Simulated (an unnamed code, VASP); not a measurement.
Two plane-wave programs on SiP5

```
Si P
1.0
     3.47021    0.00000    0.00000
    -1.73510    3.00529    0.00000
     0.00000    0.00000    9.42902
Si P
1 5
Direct
  0.00000 0.00000 0.23172
  0.33333 0.66667 0.43631
  0.66667 0.33333 0.56068
  0.66667 0.33333 0.11516
  0.00000 0.00000 0.76659
  0.33333 0.66667 0.88955
```

Alike in both runs: task single point; functional PBE; k mesh 6 × 6 × 2; occupations gaussian, width 0.1 eV; no spin polarisation.

```csv
,VASP,unnamed code
version,VASP 6.6.1,unnamed code
potentials or method,"VASP PAW PBE potentials, release 64 (Si, P)","scalar-relativistic, plane waves, PAW"
plane-wave cutoff (eV),500,420
valence electrons in the cell,29,29
```

```csv
,VASP,unnamed code,unnamed code less VASP
gap on the k mesh at the Fermi level (eV),none,none,-
pressure (GPa),-0.4,-0.2,+0.24
"traceless stress, the component that is largest in VASP (GPa)",0.73,0.64,-0.090
rms of the force components (eV/Å),0.043,0.047,+0.0046
```

Atom by atom the forces differ by 0.024 eV/Å (rms over components). A gap of «none» marks a metal or a gap that the smearing closes.

How long it took:

|  | VASP | unnamed code |
| --- | --- | --- |
| wall time | not given | 4.8 s |
| run on | 1 core | 1 thread |
| processor | Intel Xeon 8481C | Intel Xeon at 2.5 GHz (Skylake/Cascade Lake) |
| launch command | `mpirun -np 1 vasp_std > vasp.out` | `dft run input.yaml --threads 1 --pin off --max-ram 2560MiB --backend cpu --events-out ev --progress --plain --runs-dir out` |

Each run was timed once on a host shared with other jobs, which can slow it. A time includes anything else that the run computed. The unnamed code was a development build.
